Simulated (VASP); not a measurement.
Set up this calculation in VASP 6.6.1, as the native input.

| Property | Result |
| --- | --- |
| Task | single point |
| Functional | PBE |
| Potentials or basis | VASP PAW PBE potentials, release 64 (Sc_sv, Al, N) |
| Cutoff | 600 eV |
| k mesh | 10 × 10 × 10 |
| Occupations | gaussian, width 0.02 eV |
| Spin | no spin polarisation |
| Dipole correction | no |
| Further INCAR settings | ALGO = Normal; EDIFF = 1e-06; NBANDS = 34 |

The structure of ScAlN2 lies in POSCAR:

```
ScAlN2
1.0
   -2.1967422768      2.1967422768      4.1966493003
    2.1967422768     -2.1967422768      4.1966493003
    2.1967422768      2.1967422768     -4.1966493003
Sc Al N
2 2 4
Direct
    0.7500000000      0.2500000000      0.5000000000
    0.0000000000      0.0000000000      0.0000000000
    0.2500000000      0.7500000000      0.5000000000
    0.5000000000      0.5000000000      0.0000000000
    0.4878718695      0.9878718695      0.5000000000
    0.2621281305      0.2621281305      0.0000000000
    0.0121281305      0.5121281305      0.5000000000
    0.7378718695      0.7378718695      0.0000000000
```

The input as run:

INCAR

```
PREC     = Accurate       # precision mode
ENCUT    = 600            # plane-wave cutoff, eV
EDIFF    = 1E-6           # SCF threshold, eV
ISMEAR   = 0              # smearing method
SIGMA    = 0.02           # smearing width, eV
LREAL    = F              # projectors in reciprocal space
LASPH    = T              # aspherical terms in the spheres
NELM     = 120            # most SCF steps
ALGO     = Normal         # electronic algorithm
ISIF     = 2              # what is computed and relaxed
LWAVE    = F              # write WAVECAR
LCHARG   = T              # write CHGCAR
GGA      = PE             # functional
LELF     = T              # ELF
LVHAR    = T            
NBANDS   = 34             # bands
GGA_COMPAT= F
```

KPOINTS

```
regular mesh
0
Gamma
  10 10 10
```

Potentials or basis: VASP PAW PBE potentials, release 64 (Sc_sv, Al, N).

Launch:

```bash
$ cat potpaw_PBE.64/Sc_sv/POTCAR potpaw_PBE.64/Al/POTCAR potpaw_PBE.64/N/POTCAR > POTCAR
$ mpirun -np 1 vasp_std > vasp.out
```

It gave:

```json
{
  "Pressure": "0.5 GPa",
  "Largest force": "0.046 eV/Å",
  "Band gap on the k mesh": "0.96 eV (least direct gap 1.05 eV)"
}
```

Wall time 6.6 min on 1 thread of Oxide Virtual Turin-like Processor, on a shared host, peak memory 0.43 GiB.
